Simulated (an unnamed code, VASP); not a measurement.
# One calculation of TiB2, two programs

```
CELL_PARAMETERS angstrom
3.02920 0.00000 0.00000
-1.51460 2.62336 0.00000
0.00000 0.00000 3.22840
ATOMIC_POSITIONS crystal
Ti 0.00000 0.00000 0.00000
B 0.66667 0.33333 0.50000
B 0.33333 0.66667 0.50000
```

Alike in both runs: functional LDA; k mesh 10 × 10 × 8; occupations fermi-dirac, width 0.05 eV; no spin polarisation; Hubbard terms Ti d U = 8.0 eV.

|  | VASP | unnamed code |
| --- | --- | --- |
| version | VASP 6.6.1 | unnamed code |
| potentials or method | VASP PAW LDA potentials, release 64 (Ti_sv, B_h) | unnamed-code PAW |
| plane-wave cutoff (eV) | 1230 | 420 |
| valence electrons in the cell | 18 | 18 |
| task | single point | projected density of states |

```csv
,VASP,unnamed code,unnamed code less VASP
gap on the k mesh at the Fermi level (eV),none,none,-
pressure (GPa),5.8,-3.4,-9.22
"traceless stress, the component that is largest in VASP (GPa)",4.66,4.90,+0.237
```

LDA's correlation is that of Perdew and Zunger in VASP and of Perdew and Wang (1992) in the unnamed code. The programs project onto different local orbitals, so the same U acts differently, and such runs can settle in different states. A gap of «none» marks a metal or a gap that the smearing closes.

Cost of the runs:

|  | VASP | unnamed code |
| --- | --- | --- |
| wall time | not given | 4 s |
| run on | 1 core | 2 threads |
| processor | AMD EPYC 7571 | Arm Neoverse V1 |
| launch command | `mpirun -np 1 vasp_std > vasp.out` | `dft run input.yaml --threads 2 --pin off --max-ram 5632MiB --backend cpu --events-out ev --progress --plain --runs-dir out` |

Each run was timed once on a shared host, so it is rough. A run may also have computed things that aren't shown. The unnamed code was a development build. These times show the scale of the cost.
